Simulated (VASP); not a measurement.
## Rb4Al3FeF16 (a cell with a defect): single point with r2SCAN

Rb4Al3FeF16 (a cell with a defect):

```xyz
24
Lattice="7.3172 0.0000 0.0000 0.0000 7.3172 0.0000 0.0000 0.0000 6.3061" Properties=species:S:1:pos:R:3 pbc="T T T"
Rb    1.8293    1.8293    3.1530
Rb    1.8293    5.4879    3.1530
Rb    5.4879    1.8293    3.1530
Rb    5.4879    5.4879    3.1530
Al    0.0000    0.0000    0.0000
Al    0.0000    3.6586    0.0000
Al    3.6586    3.6586    0.0000
Fe    3.6586    0.0000    0.0000
F     1.8293    0.0000    0.0000
F     1.8293    3.6586    0.0000
F     5.4879    0.0000    0.0000
F     5.4879    3.6586    0.0000
F     0.0000    1.8293    0.0000
F     0.0000    5.4879    0.0000
F     3.6586    1.8293    0.0000
F     3.6586    5.4879    0.0000
F     0.0000    0.0000    1.7468
F     0.0000    3.6586    1.7468
F     3.6586    0.0000    1.7468
F     3.6586    3.6586    1.7468
F     0.0000    0.0000    4.5593
F     0.0000    3.6586    4.5593
F     3.6586    0.0000    4.5593
F     3.6586    3.6586    4.5593
```

```
Program                : VASP 6.6.1
Task                   : single point
Functional             : r2SCAN
Potentials or basis    : VASP PAW PBE potentials, release 64 (Rb_sv, Al, Fe, F)
Cutoff                 : 520 eV
k mesh                 : 1 × 1 × 2
Occupations            : gaussian, width 0.02 eV
Spin                   : collinear spin, ferromagnetic start
Starting moments       : [0.0, 0.0, 0.0, 0.0, 0.0, 0.0, 0.0, 4.0, 0.0, 0.0, 0.0, 0.0, 0.0, 0.0, 0.0, 0.0, 0.0, 0.0, 0.0, 0.0, 0.0, 0.0, 0.0, 0.0] μB
Dipole correction      : no
Further INCAR settings : LREAL = Auto; ALGO = Normal; EDIFF = 1e-07; NBANDS = 104
```

- Pressure: 4.2 GPa
- Largest force: 2.299 eV/Å
- Band gap on the k mesh: zero (filled and empty bands overlap)
- Net moment: 3.00 μB per cell
- Site moments: Rb -0.00; Al +0.01, -0.00 (each value once); Fe +2.70; F +0.05, +0.00, -0.00 (each value once) μB
- Valence electrons inside the program's atomic spheres: Rb 7.37; Al 0.68, 0.67 (each value once); Fe 7.38; F 6.20, 6.22, 6.18, 6.14 (each value once)

Forces in eV/Å, atoms in the order of the input:
```
Rb  -0.047  0.047  0.000
Rb  -0.047 -0.047  0.000
Rb   0.047  0.047  0.000
Rb   0.047 -0.047  0.000
Al   0.000  0.000  0.000
Al   0.000  0.000  0.000
Al   0.000  0.000  0.000
Fe   0.000  0.000  0.000
F   -2.299  0.000  0.000
F   -0.035  0.000  0.000
F    2.299  0.000  0.000
F    0.035  0.000  0.000
F    0.000  0.035  0.000
F    0.000 -0.035  0.000
F    0.000  2.299  0.000
F    0.000 -2.299  0.000
F    0.000  0.000  0.526
F    0.000  0.000  0.481
F    0.000  0.000  2.251
F    0.000  0.000  0.526
F    0.000  0.000 -0.526
F    0.000  0.000 -0.481
F    0.000  0.000 -2.251
F    0.000  0.000 -0.526
```

Stress tensor (GPa, compression positive):
```
4.18 0.00 0.00
0.00 4.18 0.00
0.00 0.00 4.30
```

Levels at points of the mesh, in eV from the Fermi level:
Spin up:
| k point | band 80 | band 81 | band 82 | band 83 | band 84 | band 85 | band 86 | band 87 | band 88 | band 89 |
| --- | --- | --- | --- | --- | --- | --- | --- | --- | --- | --- |
| (0.00, 0.00, 0.00) | -4.22 | -3.18 | -2.84 | -2.84 | -1.31 | 0.24 | 3.89 | 5.49 | 6.19 | 6.19 |
| (0.00, 0.00, 0.50) | -4.23 | -3.18 | -2.87 | -2.87 | -1.30 | 0.54 | 5.26 | 5.58 | 5.70 | 6.22 |
Spin down:
```tsv
k point	band 79	band 80	band 81	band 82	band 83	band 84
(0.00, 0.00, 0.00)	-4.20	-4.20	0.01	0.01	0.90	2.34
(0.00, 0.00, 0.50)	-4.21	-4.21	-0.01	-0.01	0.90	2.55
```

It took 14 min on 1 thread of Intel(R) Xeon(R) Platinum 8259CL CPU @ 2.50GHz (Skylake/Cascade Lake), on a shared host, peak memory 0.58 GiB.

Caveat: the k points lie up to 0.86 Å⁻¹ apart, too coarse for converged energies, forces and pressures; the PAW data sets were made with another functional, which shifts forces and pressure a little; semilocal functionals often make such compounds metallic where correlation or magnetic order opens a gap, which also shifts bond lengths. With open d or f shells a metallic result of r2SCAN can be an artefact of self-interaction; +U or a hybrid may open a gap.
